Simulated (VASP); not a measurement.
Write the native input for VASP 6.6.1 that does the following.

| Property | Result |
| --- | --- |
| Task | single point |
| Functional | LDA |
| Potentials or basis | VASP PAW LDA potentials, release 64 (Ra_sv, Se) |
| Cutoff | 500 eV |
| k mesh | 6 × 6 × 6 |
| Occupations | gaussian, width 0.05 eV |
| Spin | no spin polarisation |
| Dipole correction | no |
| Further INCAR settings | ALGO = Normal; EDIFF = 1e-06; NBANDS = 15 |

The structure of RaSe lies in POSCAR:

```
RaSe
1.0
    0.0000000000      3.7644123224      3.7644123224
    3.7644123224      0.0000000000      3.7644123224
    3.7644123224      3.7644123224      0.0000000000
Ra Se
1 1
Direct
    0.0000000000      0.0000000000      0.0000000000
    0.2500000000      0.2500000000      0.2500000000
```

One way to write it, as run:

INCAR

```
PREC = Accurate
ENCUT = 500
EDIFF = 1E-6
ISMEAR = 0
SIGMA = 0.05
LREAL = False
LASPH = True
NELM = 120
ALGO = Normal
ISIF = 2
LWAVE = False
LCHARG = False
NBANDS = 15
GGA_COMPAT = False
```

KPOINTS

```
regular mesh
0
Gamma
  6 6 6
```

Potentials or basis: VASP PAW LDA potentials, release 64 (Ra_sv, Se).

Launch:

```console
$ cat potpaw_LDA.64/Ra_sv/POTCAR potpaw_LDA.64/Se/POTCAR > POTCAR
$ mpirun -np 1 vasp_std > vasp.out
```

It gave:

- Pressure: -1.7 GPa
- Band gap on the k mesh: 1.71 eV (least direct gap 2.34 eV)

Caveat: spin-orbit coupling is left out, which moves the levels of the heavy elements.

Wall time 27 s on 1 thread of Intel(R) Xeon(R) Platinum 8259CL CPU @ 2.50GHz (Skylake/Cascade Lake) (shared host), peak memory 0.21 GiB.
